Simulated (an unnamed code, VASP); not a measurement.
One calculation of SiSO, two programs

```
Si O S
1.0
     2.93448    0.00000    0.00000
    -1.46724    2.54133    0.00000
     0.00000    0.00000   28.74923
Si O S
1 1 1
Direct
  0.33333 0.66667 0.31846
  0.66667 0.33333 0.35375
  0.66667 0.33333 0.26694
```

Alike in both runs: task single point; functional LDA; k mesh 12 × 12 × 1; occupations fermi-dirac, width 0.02 eV; no spin polarisation.

```csv
,VASP,unnamed code
version,VASP 6.6.1,unnamed code
potentials or method,"VASP PAW LDA potentials, release 64 (Si, O_h, S)","plane waves, PAW"
plane-wave cutoff (eV),1000,420
valence electrons in the cell,16,16
```

VASP gave:

| Item | Value |
| --- | --- |
| rms of the force components (eV/Å) | 0.120 |

Task: Estimate the unnamed code's values.

Result: rms of the force components (eV/Å): 0.151.

LDA's correlation is that of Perdew and Zunger in VASP and of Perdew and Wang (1992) in the unnamed code. Atom by atom the forces differ by 0.030 eV/Å (rms over components).

Cost of the runs:

|  | VASP | unnamed code |
| --- | --- | --- |
| wall time | not given | 2.8 s |
| run on | 1 core | 4 threads |
| processor | Intel Xeon Platinum 8488C (Sapphire Rapids) | Arm Neoverse V1 |
| launch command | `mpirun -np 1 vasp_std > vasp.out` | `dft run input.yaml --threads 4 --pin off --max-ram 5529MiB --backend cpu --events-out ev --progress --plain --runs-dir out` |

Each run was timed once on a shared host, so it is rough. A time includes anything else that the run computed. The unnamed code was a development build. These times show the scale of the cost.
